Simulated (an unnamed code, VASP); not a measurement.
**One calculation of Tl2Zn2Ag, two programs**

```
Zn Tl Ag
1.0
    -2.14610    2.14610    5.63087
     2.14610   -2.14610    5.63087
     2.14610    2.14610   -5.63087
Zn Tl Ag
2 2 1
Cartesian
  2.1461 0.0000 2.8154
  0.0000 2.1461 2.8154
  0.0000 0.0000 7.0498
  0.0000 0.0000 4.2119
  0.0000 0.0000 0.0000
```

Alike in both runs: task single point; functional PBE; k mesh 6 × 6 × 6; occupations gaussian, width 0.1 eV; no spin polarisation.

|  | VASP | unnamed code |
| --- | --- | --- |
| version | VASP 6.6.1 | unnamed code |
| potentials or method | VASP PAW PBE potentials, release 64 (Zn, Tl_d, Ag) | scalar-relativistic, plane waves, PAW |
| plane-wave cutoff (eV) | 520 | 420 |
| valence electrons in the cell | 61 | 69 |

The unnamed code gave:

| Item | Value |
| --- | --- |
| gap on the k mesh at the Fermi level (eV) | none |
| pressure (GPa) | 12.0 |
| traceless stress, the component that is largest in VASP (GPa) | 1.22 |
| rms of the force components (eV/Å) | 0.657 |

Q: Estimate VASP's values.

A: gap on the k mesh at the Fermi level (eV): none; pressure (GPa): 12.1; traceless stress, the component that is largest in VASP (GPa): 1.19; rms of the force components (eV/Å): 0.666.

Atom by atom the forces differ by 0.009 eV/Å (rms over components). A gap of «none» marks a metal or a gap that the smearing closes. The functional is the same, so the differences come from potentials, cutoffs and numerics. VASP's potentials hold 61 valence electrons a cell and the unnamed code's 69, so a difference there can come from the potentials and not from the codes.

Neither program's run includes spin-orbit coupling.

Time and hardware:

- unnamed code: 8.7 s of wall time on 1 thread of an Arm Neoverse V1, started by `dft run input.yaml --threads 1 --pin off --max-ram 2560MiB --backend cpu --events-out ev --progress --plain --runs-dir out`.

Each time is that of a single run on a shared host, so it is rough. A time includes anything else that the run computed. The unnamed code was a development build. These times show the scale of the cost.
